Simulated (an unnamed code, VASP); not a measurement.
**HfS2: VASP beside the unnamed code**

The input INCAR:

```
SYSTEM = HfS2
PREC = Accurate
ENCUT = 500
EDIFF = 1E-6
ISMEAR = 0
SIGMA = 0.05
LREAL = .FALSE.
LASPH = .TRUE.
NELM = 120
ALGO = Normal
ISIF = 2
LWAVE = .FALSE.
LCHARG = .FALSE.
GGA = PE
NBANDS = 18
GGA_COMPAT = .FALSE.
```

File KPOINTS:

```
regular mesh
0
G
  9 9 4
  0 0 0
```

The input POSCAR:

```
HfS2
1.0
    3.7496835095      0.0000000000      0.0000000000
   -1.8748417548      3.2473211754      0.0000000000
    0.0000000000      0.0000000000      6.8420286659
Hf S
1 2
Direct
    0.0000000000      0.0000000000      0.0000000000
    0.6666666667      0.3333333333      0.7886160202
    0.3333333333      0.6666666667      0.2113839798
```

Input for the unnamed code:

```yaml
crystal:
  lattice:
    - [3.7496835095, 0.0, 0.0]
    - [-1.8748417548, 3.2473211754, 0.0]
    - [0.0, 0.0, 6.8420286659]
  atoms:
    - { symbol: Hf, position: [0.0, 0.0, 0.0] }
    - { symbol: S, position: [0.6666666667, 0.3333333333, 0.7886160202] }
    - { symbol: S, position: [0.3333333333, 0.6666666667, 0.2113839798] }
basis:
  ecutwfc: 420
kpoints:
  mp_grid: { grid: [9, 9, 4] }
hamiltonian:
  xc: pbe
  pseudopotentials: { kind: paw, paw: { folder: soft_1 } }
scf:
  occupations: { method: gaussian, width: 0.05 }
output:
  forces: true
  stress: true
  eigenvalues: true
```

Change from the starting cell: mode 6 frozen in at +0.000 Å, equal normal strain along x and y +0.0267.

Alike in both runs: task single point; functional PBE; k mesh 9 × 9 × 4; occupations gaussian, width 0.05 eV; no spin polarisation.

|  | VASP | unnamed code |
| --- | --- | --- |
| version | VASP 6.6.1 | unnamed code |
| potentials or method | VASP PAW PBE potentials, release 64 (Hf_pv, S), cutoff 500 eV | scalar-relativistic, plane waves, PAW |
| valence electrons in the cell | 22 | 38 |

The unnamed code gave:

* gap on the k mesh at the Fermi level (eV): 1.45
* least direct gap on the mesh (eV): 2.06
* pressure (GPa): -4.1
* traceless stress, the component that is largest in VASP (GPa): 1.48
* rms of the force components (eV/Å): 0.221

**Question.** Which values does VASP return?

**Answer.** gap on the k mesh at the Fermi level (eV): 1.46; least direct gap on the mesh (eV): 2.07; pressure (GPa): -4.6; traceless stress, the component that is largest in VASP (GPa): 1.57; rms of the force components (eV/Å): 0.251.

Atom by atom the forces differ by 0.030 eV/Å (rms over components). VASP's potentials hold 22 valence electrons a cell and the unnamed code's 38, so a difference there can come from the potentials and not from the codes.

Spin-orbit coupling is off throughout.

Time and hardware:

- unnamed code: 9.4 s of wall time on 1 thread of an Arm Neoverse N1, started by `dft run input.yaml --threads 1 --pin off --max-ram 2048MiB --backend cpu --events-out ev --progress --plain --runs-dir out`.

Each time is that of a single run on a host shared with other jobs, which can slow it. A run may also have computed things that aren't shown. The unnamed code was a development build. These times show the scale of the cost.
